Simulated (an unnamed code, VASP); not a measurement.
# CaB6: VASP beside the unnamed code

```
Ca B
1.0
     4.62948    0.00000    0.00000
     0.00000    4.62948    0.00000
     0.00000    0.00000    4.62948
Ca B
1 6
Direct
  0.00000 0.00000 0.00000
  0.82156 0.50000 0.00000
  0.17844 0.50000 0.00000
  0.00000 0.82156 0.50000
  0.00000 0.17844 0.50000
  0.50000 0.00000 0.82156
  0.50000 0.00000 0.17844
```

Alike in both runs: functional PBE; k mesh 4 × 4 × 4; occupations gaussian, width 0.2 eV; no spin polarisation.

The unnamed code relaxed the structure, and its values are those at the end. VASP's run is a single point on that final structure, the one shown.

|  | VASP | unnamed code |
| --- | --- | --- |
| version | VASP 6.6.1 | unnamed code |
| potentials or method | VASP PAW PBE potentials, release 64 (Ca_sv, B) | scalar-relativistic, plane waves, PAW |
| plane-wave cutoff (eV) | 500 | 420 |
| valence electrons in the cell | 28 | 28 |

The unnamed code gave:

* gap on the k mesh at the Fermi level (eV): none
* pressure (GPa): 0.1
* rms of the force components (eV/Å): 0.009

Which values does VASP return?

gap on the k mesh at the Fermi level (eV): none; pressure (GPa): 0.3; rms of the force components (eV/Å): 0.019.

A gap of «none» marks a metal or a gap that the smearing closes.

Cost of the runs:

- unnamed code: 7.5 s of wall time on 1 thread of an Intel Xeon at 2.3 GHz, started by `dft run input.yaml --threads 1 --pin off --max-ram 2560MiB --backend cpu --events-out ev --progress --plain --runs-dir out`.

Each time is that of a single run on a shared host, so it is rough. The unnamed code's time covers its whole relaxation, of 8 steps. The unnamed code was a development build. These times show the scale of the cost.
